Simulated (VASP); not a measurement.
Li2O, 3 atoms in the cell. The typed cell holds 3 atoms: a = 3.291 Å, b = 3.291 Å, c = 3.291 Å, α = 60.00°, β = 60.00°, γ = 60.00°. 

* Program: VASP 6.6.1
* Task: single point
* Functional: PBE
* Potentials or basis: VASP PAW PBE potentials, release 64 (Li_sv, O)
* Cutoff: 650 eV
* k mesh: 2 × 2 × 2
* Occupations: gaussian, width 0.1 eV
* Spin: no spin polarisation
* Dipole correction: no
* Further INCAR settings: ALGO = Normal; EDIFF = 1e-06; NBANDS = 13

Potentials or basis: VASP PAW PBE potentials, release 64 (Li_sv, O).

Launch:

```console
$ cat potpaw_PBE.64/Li_sv/POTCAR potpaw_PBE.64/O/POTCAR > POTCAR
$ mpirun -np 1 vasp_std > vasp.out
```

Hardware: 1 thread of Intel(R) Xeon(R) Platinum 8259CL CPU @ 2.50GHz (Skylake/Cascade Lake) (shared host).

Problem. How long does it take, and how much memory?

Solution. It took 7.3 s on 1 thread of Intel(R) Xeon(R) Platinum 8259CL CPU @ 2.50GHz (Skylake/Cascade Lake), on a shared host, peak memory 0.14 GiB. Counts: scf iterations 13, k points 8.
